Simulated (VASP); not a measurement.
Wanted: the native input for a VASP 6.6.1 run.

```yaml
Task: single point
Functional: PBE
Potentials_or_basis: VASP PAW PBE potentials, release 64 (Mg, F)
Cutoff: 600 eV
k_mesh: 4 × 4 × 4
Occupations: gaussian, width 0.15 eV
Spin: no spin polarisation
Dipole_correction: no
Further_INCAR_settings: ALGO = Normal; EDIFF = 1e-06; NBANDS = 15
```

The structure of MgF2 lies in POSCAR:

```
MgF2
1.0
    0.0000000000      2.5036343021      2.5036343021
    2.5036343021      0.0000000000      2.5036343021
    2.5036343021      2.5036343021      0.0000000000
Mg F
1 2
Direct
    0.5000000000      0.5000000000      0.5000000000
    0.2500000000      0.2500000000      0.2500000000
    0.7500000000      0.7500000000      0.7500000000
```

These files were run (other wordings do the same):

INCAR

```
  PREC = Accurate
  ENCUT = 600
  EDIFF = 1E-6
  ISMEAR = 0
  SIGMA = 0.15
  LREAL = F
  LASPH = T
  NELM = 120
  ALGO = Normal
  ISIF = 2
  LWAVE = F
  LCHARG = F
  GGA = PE
  NBANDS = 15
  GGA_COMPAT = F
```

KPOINTS

```
regular mesh
0
Gamma
  4 4 4
```

Potentials or basis: VASP PAW PBE potentials, release 64 (Mg, F).

Command:

```bash
$ cat potpaw_PBE.64/Mg/POTCAR potpaw_PBE.64/F/POTCAR > POTCAR
$ mpirun -np 1 vasp_std > vasp.out
```

Results of the run:

- Pressure: -1.6 GPa
- Band gap on the k mesh: 6.11 eV, indirect (least direct gap 6.74 eV)

Caveat: the k points lie up to 0.54 Å⁻¹ apart.

Run time: 10 s on 1 thread of Intel(R) Xeon(R) Platinum 8375C CPU @ 2.90GHz (Ice Lake) (shared host), peak memory 0.15 GiB.
